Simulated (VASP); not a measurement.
# Y2HfF (P6mm) in VASP: relaxation of cell and atoms with PBE

Aim: the relaxation of cell and atoms of Y2HfF with PBE.

Everything below comes from runs of VASP 6.6.1. Logs are shortened: lines on timing, memory, paths and dates and some standing lists are left out, and cuts for length are marked.

### 1 The cell of the first run

Symmetry: P6mm, No. 183, hexagonal system. Conventional cell: a = 5.694 Å, b = 5.694 Å, c = 4.022 Å, α = 90.00°, β = 90.00°, γ = 120.00°. Within 4.6 Å of Y (site symmetry 3m) lie 5 Y at 3.29 to 4.02 Å and 6 F at 3.41 to 4.52 Å and 6 Hf at 3.47 to 4.40 Å. Within 2.7 Å of Hf (site symmetry 6mm) lie 2 F at 2.00 to 2.02 Å. F (site symmetry 6mm) has 2 Hf at 2.00 to 2.02 Å within 2.7 Å.

The cell was generated, and may not be a known phase.

### 2 Relaxation of cell and atoms, PBE

File INCAR:

```
SYSTEM = Y2HfF
ALGO     = Normal         ! electronic algorithm
EDIFF    = 1E-7           ! SCF threshold, eV
EDIFFG   = -0.01          ! ionic threshold
ENCUT    = 600            ! plane-wave cutoff, eV
GGA      = PE             ! functional
IBRION   = 2              ! ionic algorithm
ISIF     = 3              ! what is computed and relaxed
ISMEAR   = 0              ! smearing method
LASPH    = .True.         ! aspherical terms in the spheres
LCHARG   = .False.        ! write CHGCAR
LREAL    = .False.        ! projectors in reciprocal space
LWAVE    = .False.        ! write WAVECAR
NELM     = 100            ! most SCF steps
NSW      = 100            ! ionic steps
PREC     = Accurate       ! precision mode
SIGMA    = 0.1            ! smearing width, eV
```

File KPOINTS:

```
k-points
0
Gamma
  12 12 12
  0 0 0
```

File POSCAR:

```
Y2HfF
1.0
    5.6941699886      0.0000000000      0.0000000000
   -2.8470849943      4.9312958636      0.0000000000
    0.0000000000      0.0000000000      4.0219433396
Y Hf F
2 1 1
Direct
    0.3333333333      0.6666666667      0.5462861903
    0.6666666667      0.3333333333      0.5462861903
    0.0000000000      0.0000000000      0.2732837577
    0.0000000000      0.0000000000      0.7748482617
```

Potentials or basis: VASP PAW PBE potentials, release 64 (Y_sv, Hf_pv, F).

Started as:

```sh
$ cat potpaw_PBE.64/Y_sv/POTCAR potpaw_PBE.64/Hf_pv/POTCAR potpaw_PBE.64/F/POTCAR > POTCAR
$ mpirun -np 1 vasp_std > vasp.out
```

OUTCAR:

```text
SYSTEM = Y2HfF
   EDIFF = 1E-7
   EDIFFG = -0.01
   ENCUT = 600
   GGA = PE
   IBRION = 2
   ISIF = 3
   ISMEAR = 0
   LASPH = .True.
   LREAL = .False.
   NELM = 100
   NSW = 100
   PREC = Accurate

 ion  position               nearest neighbor table
   1  0.333  0.667  0.546-   2 3.29   2 3.29   2 3.29   3 3.47   3 3.47   3 3.47
   2  0.667  0.333  0.546-   1 3.29   1 3.29   1 3.29   3 3.47   3 3.47   3 3.47
   3  0.000  0.000  0.273-   4 2.00   4 2.02   2 3.47   1 3.47   2 3.47   1 3.47   2 3.47   1 3.47

   4  0.000  0.000  0.775-   3 2.00   3 2.02

  LATTYP: Found a hexagonal cell.
 ALAT       =     5.6941699886
 C/A-ratio  =     0.7063265318

  Lattice vectors:

 A1 = (   5.6941699886,   0.0000000000,   0.0000000000)
 A2 = (  -2.8470849943,   4.9312958636,   0.0000000000)
 A3 = (   0.0000000000,   0.0000000000,   4.0219433396)

Analysis of symmetry for initial positions (statically):
=====================================================================
 Subroutine PRICEL returns:
 Original cell was already a primitive cell.

 Routine SETGRP: Setting up the symmetry group for a
 hexagonal supercell.

 Subroutine GETGRP returns: Found 12 space group operations
 (whereof 12 operations were pure point group operations)
 out of a pool of 24 trial point group operations.

The static configuration has the point symmetry C_6v.

Analysis of symmetry for dynamics (positions and initial velocities):
=====================================================================
 Subroutine PRICEL returns:
 Original cell was already a primitive cell.

 Routine SETGRP: Setting up the symmetry group for a
 hexagonal supercell.

 Subroutine GETGRP returns: Found 12 space group operations
 (whereof 12 operations were pure point group operations)
 out of a pool of 24 trial point group operations.

The dynamic configuration has the point symmetry C_6v.

 Subroutine INISYM returns: Found 12 space group operations
 (whereof 12 operations are pure point group operations),
 and found     1 'primitive' translations

----------------------------------------------------------------------------------------

                                     Primitive cell

  volume of cell :     112.9347

  direct lattice vectors                    reciprocal lattice vectors
     5.694169989  0.000000000  0.000000000     0.175618220  0.101393227  0.000000000
    -2.847084994  4.931295864  0.000000000     0.000000000  0.202786454  0.000000000
     0.000000000  0.000000000  4.021943340     0.000000000  0.000000000  0.248636024

  length of vectors
     5.694169989  5.694169989  4.021943340     0.202786454  0.202786454  0.248636024

  position of ions in fractional coordinates (direct lattice)
     0.333333333  0.666666667  0.546286190
     0.666666667  0.333333333  0.546286190
     0.000000000  0.000000000  0.273283758
     0.000000000  0.000000000  0.774848262

  ion indices of the primitive-cell ions
   primitive index   ion index
                 1           1
                 2           2
                 3           3
                 4           4

----------------------------------------------------------------------------------------

 KPOINTS: k-points

Automatic generation of k-mesh.
 Grid dimensions read from file:
 generate k-points for:   12   12   12

 Generating k-lattice:

  Cartesian coordinates                     Fractional coordinates (reciprocal lattice)
     0.014634852  0.008449436  0.000000000     0.083333333  0.000000000  0.000000000
     0.000000000  0.016898871  0.000000000     0.000000000  0.083333333  0.000000000
     0.000000000  0.000000000  0.020719669     0.000000000  0.000000000  0.083333333

  Length of vectors
     0.016898871  0.016898871  0.020719669

  Shift w.r.t. Gamma in fractional coordinates (k-lattice)
     0.000000000  0.000000000  0.000000000

 Subroutine IBZKPT returns following result:
 ===========================================

 Found    133 irreducible k-points:

 Following reciprocal coordinates:
            Coordinates               Weight
  0.000000  0.000000  0.000000      1.000000
  0.083333  0.000000  0.000000      6.000000
  0.166667  0.000000  0.000000      6.000000
  0.250000  0.000000  0.000000      6.000000
  0.333333  0.000000  0.000000      6.000000
  0.416667  0.000000  0.000000      6.000000
[... 16 lines left out ...]
  0.250000  0.000000  0.083333     12.000000
  0.333333  0.000000  0.083333     12.000000
 [... further k-points ...]
   k-points           NKPTS =    133   k-points in BZ     NKDIM =    133   number of bands    NBANDS=     23
   number of dos      NEDOS =    301   number of ions     NIONS =      4
   total plane-waves  NPLWV =  73728
   dimension x,y,z NGX =    48 NGY =   48 NGZ =   32
   dimension x,y,z NGXF=    96 NGYF=   96 NGZF=   64
   ions per type =               2   1   1
   NGX,Y,Z   is equivalent  to a cutoff of  14.01, 14.01, 13.23 a.u.
   NGXF,Y,Z  is equivalent  to a cutoff of  28.03, 28.03, 26.45 a.u.
 SYSTEM =  Y2HfF
   PREC   = accura    normal or accurate (medium, high low for compatibility)
   ISTART =      0    job   : 0-new  1-cont  2-samecut
   ICHARG =      2    charge: 1-file 2-atom 10-const
   ISPIN  =      1    spin polarized calculation?
   LNONCOLLINEAR =      F non collinear calculations
   LSORBIT =      F    spin-orbit coupling
   LASPH  =      T    aspherical Exc in radial PAW
   ENCUT  =  600.0 eV  44.10 Ry    6.64 a.u.  11.37 11.37  8.03*2*pi/ulx,y,z
   NELM   =    100;   NELMIN=  2; NELMDL= -5     # of ELM steps
   EDIFF  = 0.1E-06   stopping-criterion for ELM
   LREAL  =      F    real-space projection
   EDIFFG = -.1E-01   stopping-criterion for IOM
   NSW    =    100    number of steps for IOM
   IBRION =      2    ionic relax: 0-MD 1-quasi-New 2-CG
   NFREE  =      1    steps in history (QN), initial steepest desc. (CG)
   ISIF   =      3    stress and relaxation
   ISYM   =      2    0-nonsym 1-usesym 2-fastsym
   POTIM  = 0.5000    time-step for ionic-motion
   TEBEG  =    0.0;   TEEND  =   0.0 temperature during run
   PSTRESS=    0.0 pullay stress
   NELECT =      39.0000    total number of electrons
   NUPDOWN=      -1.0000    fix difference up-down
   EMIN   =  10.00;   EMAX   =-10.00  energy-range for DOS
   EFERMI =   0.00;   METHOD = LEGACY
   ISMEAR =     0;   SIGMA  =   0.10  broadening in eV -4-tet -1-fermi 0-gaus
   EFERMI_NEDOS =   21; number of points for ismear=-14 and -15
   IALGO  =     38    algorithm
   IMIX   =      4    mixing-type and parameters
     AMIX     =   0.40;   BMIX     =  1.00
     AMIX_MAG =   1.60;   BMIX_MAG =  1.00
  volume/ion in A,a.u.               =      28.23       190.53
  Fermi-wavevector in a.u.,A,eV,Ry     =   1.148561  2.170465 17.948687  1.319191
  Thomas-Fermi vector in A             =   2.285235
   LORBIT       =      0    0 simple, 1 ext, 2 COOP (PROOUT), +10 PAW based schemes
   GGA     = PE    functional components
   LHFCALC =     F    Hartree Fock is set to
   AEXX    =    0.0000 exact exchange contribution
   IVDW    =     0    specifies the selected vdW correction
   LEPSILON=     F    determine dielectric tensor
   LRPA    =     F    only Hartree local field effects (RPA)
 conjugate gradient relaxation of ions
 non-spin polarized calculation
 Gauss-broadening in eV      SIGMA  =   0.10
  energy-cutoff  :      600.00
  volume of cell :      112.93
 maximum number of plane-waves:      3814
 NGX is ok and might be reduce to    48

--------------------------------------- Ionic step        1  -------------------------------------------

 number of electron      38.9999996 magnetization

 Free energy of the ion-electron system (eV)
  ---------------------------------------------------
  ext. energy  EPLUGINS =         0.00000000
  ---------------------------------------------------
  free energy    TOTEN  =       -26.21333798 eV

  energy without entropy =      -26.17109655  energy(sigma->0) =      -26.19221726

------------------------ aborting loop because EDIFF is reached ----------------------------------------

  FORCE on cell =-STRESS in cart. coord.  units (eV):
  Direction    XX          YY          ZZ          XY          YZ          ZX
  --------------------------------------------------------------------------------------
  -------------------------------------------------------------------------------------
  Total       -0.0002455     -0.0002455     -0.6747449      0.0000000     -0.0000000      0.0000000
  in kB       -0.0034827     -0.0034827     -9.5724429      0.0000000     -0.0000000      0.0000000
  external PRESSURE =      -3.1931361 kB  Pullay stress =       0.0000000 kB
[... 95 lines left out ...]
  FREE ENERGIE OF THE ION-ELECTRON SYSTEM (eV)
  ---------------------------------------------------
  free  energy   TOTEN  =       -26.2149005905 eV

  energy  without entropy=      -26.1731022872  energy(sigma->0) =      -26.19400144

[... ionic steps 4 to 7 ...]

--------------------------------------- Ionic step        8  -------------------------------------------

 number of electron      38.9999997 magnetization

------------------------ aborting loop because EDIFF is reached ----------------------------------------

  FORCE on cell =-STRESS in cart. coord.  units (eV):
  Direction    XX          YY          ZZ          XY          YZ          ZX
  --------------------------------------------------------------------------------------
  -------------------------------------------------------------------------------------
  Total       -0.0347200     -0.0347200     -0.0009921      0.0000000      0.0000000      0.0000000
  in kB       -0.4930955     -0.4930955     -0.0140903      0.0000000      0.0000000      0.0000000
  external PRESSURE =      -0.3334271 kB  Pullay stress =       0.0000000 kB
[... 61 lines left out ...]
  energy  without entropy=      -26.1732327378  energy(sigma->0) =      -26.19421413

--------------------------------------- Ionic step       10  -------------------------------------------

 number of electron      38.9999997 magnetization

 Free energy of the ion-electron system (eV)
  ---------------------------------------------------
  ext. energy  EPLUGINS =         0.00000000
  ---------------------------------------------------
  free energy    TOTEN  =       -26.21528066 eV

  energy without entropy =      -26.17332158  energy(sigma->0) =      -26.19430112

 E-fermi :   2.9021     XC(G=0):  -9.2402

 val. band max:        2.8975645422   @ k =   0.3333   0.0000   0.3333
 cond. band min:       2.9032265142   @ k =   0.1667   0.1667   0.1667
 fundamental gap:      0.0056619720
 Fermi energy:         2.9021191091

 k-point     1 :       0.0000    0.0000    0.0000
  band No.  band energies     occupation
      1     -40.0727      2.00000
      2     -39.9836      2.00000
      3     -29.4523      2.00000
      4     -28.8130      2.00000
      5     -28.8130      2.00000
      6     -24.3605      2.00000
[... 613 lines left out ...]
     22       3.9411      0.00000
     23       4.0317      0.00000

 [... further k-points ...]

------------------------ aborting loop because EDIFF is reached ----------------------------------------

  FORCE on cell =-STRESS in cart. coord.  units (eV):
  Direction    XX          YY          ZZ          XY          YZ          ZX
  --------------------------------------------------------------------------------------
  -------------------------------------------------------------------------------------
  Total        0.0040762      0.0040762      0.0069816      0.0000000      0.0000000      0.0000000
  in kB        0.0578989      0.0578989      0.0991680      0.0000000      0.0000000      0.0000000
  external PRESSURE =       0.0716553 kB  Pullay stress =       0.0000000 kB
[... 19 lines left out ...]
  FREE ENERGIE OF THE ION-ELECTRON SYSTEM (eV)
  ---------------------------------------------------
  free  energy   TOTEN  =       -26.2152806603 eV

  energy  without entropy=      -26.1733215838  energy(sigma->0) =      -26.19430112

 reached required accuracy - stopping structural energy minimisation
```

It took 20 min on 1 thread of Intel Xeon 6975P-C (Granite Rapids), shared host; peak memory 0.65 GiB.

What came out:

```yaml
Free_energy: -26.2153 eV
Relaxed_volume: 28.20 Å³/atom
Relaxed_cell: a = 5.704 Å, b = 5.704 Å, c = 4.004 Å, α = 90.00°, β = 90.00°, γ = 120.00°
Space_group_after_relaxing_to_0.1_Å: P6mm (No. 183)
Energy_gained_by_relaxing: 0.5 meV/atom
Ionic_steps: 10
Pressure_after_relaxing: 0.0 GPa
Band_gap_on_the_k_mesh: zero (an odd number of electrons rules out a gap without spin polarisation)
```

Forces on the atoms (eV/Å):
```
Y    0.000  0.000 -0.002
Y    0.000  0.000 -0.002
Hf   0.000  0.000  0.001
F    0.000  0.000  0.003
```

The path:
| step | energy change (eV) | largest force (eV/Å) | pressure (GPa) | volume (Å³) |
| --- | --- | --- | --- | --- |
| 1 | 0.0000 | 0.0303 | -0.32 | 112.93 |
| 2 | -0.0005 | 0.0387 | 0.38 | 112.01 |
| 3 | -0.0016 | 0.0226 | 0.06 | 112.42 |
| 4 | -0.0016 | 0.0160 | 0.03 | 112.56 |
| 5 | -0.0017 | 0.0301 | -0.01 | 112.69 |
| 6 | -0.0017 | 0.0180 | -0.02 | 112.76 |
| 7 | -0.0017 | 0.0350 | -0.04 | 112.81 |
| 8 | -0.0018 | 0.0315 | -0.03 | 112.81 |
| 9 | -0.0019 | 0.0212 | -0.02 | 112.81 |
| 10 | -0.0019 | 0.0025 | 0.01 | 112.80 |

Final structure:
```
Y Hf F
1.0
     5.70376    0.00000    0.00000
    -2.85188    4.93960    0.00000
     0.00000    0.00000    4.00351
Y Hf F
2 1 1
Direct
  0.33333 0.66667 0.54371
  0.66667 0.33333 0.54371
  0.00000 0.00000 0.27592
  0.00000 0.00000 0.77737
```

Caveat: spin-orbit coupling is left out, which moves the levels of the heavy elements.
